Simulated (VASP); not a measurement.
Be, 2 atoms in the cell. Symmetry: P6_3/mmc, No. 194, hexagonal system. The conventional cell has a = 2.265 Å, b = 2.265 Å, c = 3.561 Å, α = 90.00°, β = 90.00°, γ = 120.00°. Within 2.9 Å of Be (site symmetry -6m2) lie 12 Be at 2.21 to 2.26 Å. 

| Property | Result |
| --- | --- |
| Program | VASP 6.6.1 |
| Task | single point |
| Functional | r2SCAN |
| Potentials or basis | VASP PAW PBE potentials, release 64 (Be) |
| Cutoff | 520 eV |
| k mesh | 17 × 17 × 9 |
| Occupations | fermi-dirac, width 0.1 eV |
| Spin | no spin polarisation |
| Dipole correction | no |
| Further INCAR settings | ALGO = Normal; EDIFF = 1e-06; NBANDS = 9 |

Potentials or basis: VASP PAW PBE potentials, release 64 (Be).

Run with:

```sh
$ cat potpaw_PBE.64/Be/POTCAR > POTCAR
$ cp INCAR.step1 INCAR
$ mpirun -np 1 vasp_std > vasp.out
$ cp INCAR.step2 INCAR
$ mpirun -np 1 vasp_std > vasp.out
```

Hardware: 1 thread of Intel(R) Xeon(R) Platinum 8488C (Sapphire Rapids), with other jobs on the host.

**Question.** How long does it take, and how much memory?

**Answer.** Wall time 64 s on 1 thread of Intel(R) Xeon(R) Platinum 8488C (Sapphire Rapids), on a shared host, peak memory 0.13 GiB. Counts: k points 165.
